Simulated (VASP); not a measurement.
Input of a VASP 6.6.1 run:

Contents of POSCAR:

```
Si
1.0
    0.0000000000      2.6604552180      2.6604552180
    2.6604552180      0.0000000000      2.6604552180
    2.6604552180      2.6604552180      0.0000000000
Si
2
Direct
    0.7500000000      0.7500000000      0.7500000000
    0.5000000000      0.5000000000      0.5000000000
```

The input INCAR.step1:

```
ALGO = Normal ; EDIFF = 1E-5
ENCUT = 550 ; GGA = PE
GGA_COMPAT = F ; ISMEAR = 0
LASPH = T ; LCHARG = F
LREAL = F ; LWAVE = T
NBANDS = 11 ; NELM = 120
PREC = Accurate ; SIGMA = 0.1
```

Contents of INCAR.step2:

```
ALGO = Normal ; EDIFF = 1E-6
ENCUT = 550 ; GGA_COMPAT = F
ISIF = 2 ; ISMEAR = 0
ISTART = 1 ; LASPH = T
LCHARG = F ; LMIXTAU = T
LREAL = F ; LWAVE = F
METAGGA = R2SCAN ; NBANDS = 11
NELM = 120 ; PREC = Accurate
SIGMA = 0.1
```

The input KPOINTS:

```
k-points
0
Gamma
  6 6 6
```

Potentials or basis: VASP PAW PBE potentials, release 64 (Si).

Launch:

```bash
$ cat potpaw_PBE.64/Si/POTCAR > POTCAR
$ cp INCAR.step1 INCAR
$ mpirun -np 1 vasp_std > vasp.out
$ cp INCAR.step2 INCAR
$ mpirun -np 1 vasp_std > vasp.out
```

Predict the pressure.

7.5 GPa.

Estimate the band gap on the k mesh.

0.79 eV (least direct gap 2.78 eV).

Caveat: the cell stands under pressure; the PAW data sets were made with another functional, which shifts forces and pressure a little. A k mesh can miss the band edges.

Time and hardware: the r2SCAN single point behind this (2 atoms in its input) took 24 s on one MPI rank of Intel Xeon 8481C. The host was shared, so the time is rough.
